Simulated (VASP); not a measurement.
A run of VASP 6.6.1:

Contents of INCAR:

```
PREC = Accurate
ENCUT = 750
EDIFF = 1E-6
ISMEAR = 0
SIGMA = 0.05
LREAL = False
LASPH = True
NELM = 120
ALGO = Normal
ISIF = 2
LWAVE = False
LCHARG = False
NBANDS = 45
GGA_COMPAT = False
```

File KPOINTS:

```
regular mesh
0
Gamma
  6 6 6
```

POSCAR

```
LiNbO3
1.0
    2.6874285053      1.5515875710      4.1076448893
   -2.6874285053      1.5515875710      4.1076448893
    0.0000000000     -3.1031751419      4.1076448893
Li Nb O
2 2 6
Direct
    0.2500000000      0.2500000000      0.2500000000
    0.7500000000      0.7500000000      0.7500000000
    0.0000000000      0.0000000000      0.0000000000
    0.5000000000      0.5000000000      0.5000000000
    0.1546890112      0.3453109888      0.7500000000
    0.7500000000      0.1546890112      0.3453109888
    0.3453109888      0.7500000000      0.1546890112
    0.8453109888      0.6546890112      0.2500000000
    0.2500000000      0.8453109888      0.6546890112
    0.6546890112      0.2500000000      0.8453109888
```

Potentials or basis: VASP PAW LDA potentials, release 64 (Li_sv, Nb_sv, O).

Run with:

```bash
$ cat potpaw_LDA.64/Li_sv/POTCAR potpaw_LDA.64/Nb_sv/POTCAR potpaw_LDA.64/O/POTCAR > POTCAR
$ mpirun -np 1 vasp_std > vasp.out
```

Hardware: 1 thread of Oxide Virtual Turin-like Processor (shared host).

Question: How long does it take, and how much memory?

Answer: Run time: 8.6 min on 1 thread of Oxide Virtual Turin-like Processor (shared host), peak memory 0.35 GiB. Counts: scf iterations 14, k points 32.
